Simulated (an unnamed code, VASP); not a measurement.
KCl in VASP and in the unnamed code

The input INCAR:

```
SYSTEM = KCl
  PREC = Accurate
  ENCUT = 500
  EDIFF = 1E-6
  ISMEAR = 0
  SIGMA = 0.01
  LREAL = .False.
  LASPH = .True.
  NELM = 120
  ALGO = Normal
  ISIF = 2
  LWAVE = .False.
  LCHARG = .True.
  GGA = PS
  LELF = .True.
  LVHAR = .True.
  NBANDS = 15
  GGA_COMPAT = .False.
```

The input KPOINTS:

```
regular mesh
0
Gamma
  4 4 4
  0 0 0
```

Contents of POSCAR:

```
KCl
1.0
    0.0000000000      3.1448483172      3.1448483172
    3.1448483172      0.0000000000      3.1448483172
    3.1448483172      3.1448483172      0.0000000000
K Cl
1 1
Direct
    0.0000000000      0.0000000000      0.0000000000
    0.5000000000      0.5000000000      0.5000000000
```

Input for the unnamed code:

```yaml
crystal:
  lattice:
    - [0.0, 3.1448483172, 3.1448483172]
    - [3.1448483172, 0.0, 3.1448483172]
    - [3.1448483172, 3.1448483172, 0.0]
  atoms:
    - { symbol: K, position: [0.0, 0.0, 0.0] }
    - { symbol: Cl, position: [0.5, 0.5, 0.5] }
kpoints:
  mp_grid: { grid: [4, 4, 4] }
hamiltonian:
  xc: pbesol
scf:
  occupations: { method: fixed }
output:
  optics:
    e_range: [0, 30]
    de: 0.2
    sigma: 0.25
    scissors: 1.5
    scheme: fermi_dirac
    bands: scf
```

Alike in both runs: task single point; functional PBEsol; k mesh 4 × 4 × 4; no spin polarisation.

|  | VASP | unnamed code |
| --- | --- | --- |
| version | VASP 6.6.1 | unnamed code |
| potentials or method | VASP PAW PBE potentials, release 64 (K_sv, Cl) | plane waves, PAW |
| plane-wave cutoff (eV) | 500 | 420 |
| occupations | gaussian, width 0.01 eV | fixed |
| valence electrons in the cell | 16 | 16 |

|  | VASP | unnamed code | unnamed code less VASP |
| --- | --- | --- | --- |
| gap on the k mesh at the Fermi level (eV) | 5.03 | 5.03 | +0.004 |

VASP's potentials were made for PBE, not for PBEsol.

The k mesh is coarse, so the values compare programs but aren't converged.

Time and hardware:

- unnamed code: 0.9 s of wall time on 4 threads of an Intel Xeon 6975P-C (Granite Rapids), started by `dft run input.yaml --threads 4 --pin off --max-ram 3686MiB --backend cpu --events-out ev --progress --plain --runs-dir out`.

Each time is that of a single run on a shared host, so it is rough. A time includes anything else that the run computed. The unnamed code was a development build.
